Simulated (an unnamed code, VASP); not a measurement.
## One calculation of InAs, two programs

```
In As
1.0
     4.31995    0.00000    0.00000
     0.00000    6.10934    0.00000
     0.00000    0.00000   20.32000
In As
3 3
Direct
  0.25000 0.12500 0.39370
  0.75000 0.62500 0.50000
  0.25000 0.12500 0.60630
  0.75000 0.87500 0.39370
  0.25000 0.37500 0.50000
  0.75000 0.87500 0.60630
```

Alike in both runs: task relaxation of the atoms; functional r2SCAN; k mesh 6 × 4 × 1; occupations fermi-dirac, width 0.02 eV; no spin polarisation.

|  | VASP | unnamed code |
| --- | --- | --- |
| version | VASP 6.6.1 | unnamed code |
| potentials or method | VASP PAW PBE potentials, release 64 (In_d, As) | PAW with the unnamed code's default frozen-core files, scalar-relativistic |
| plane-wave cutoff (eV) | 520 | 500 |
| valence electrons in the cell | 54 | 84 |

|  | VASP | unnamed code | unnamed code less VASP |
| --- | --- | --- | --- |
| gap on the k mesh at the Fermi level, each at its own relaxed structure (eV) | 0.73 | 0.74 | +0.008 |

VASP's potentials were made for PBE, not for r2SCAN. VASP's potentials hold 54 valence electrons a cell and the unnamed code's 84, so a difference there can come from the potentials and not from the codes. The unnamed code's warnings: stress scf threshold loose.

How long it took:

|  | VASP | unnamed code |
| --- | --- | --- |
| wall time | not given | 118 s |
| run on | 4 cores (one MPI rank each) | 2 threads |
| processor | AMD EPYC 7R43 (Zen 3) | Intel Xeon 6975P-C (Granite Rapids) |
| launch command | `mpirun -np 4 vasp_std > vasp.out` | `dft run input.yaml --threads 2 --pin off --max-ram 4096MiB --backend cpu --events-out ev --progress --plain --runs-dir out` |

Each run was timed once on a host shared with other jobs, which can slow it. The unnamed code's time covers its whole relaxation, of 7 steps. The unnamed code was a development build. These times show the scale of the cost.
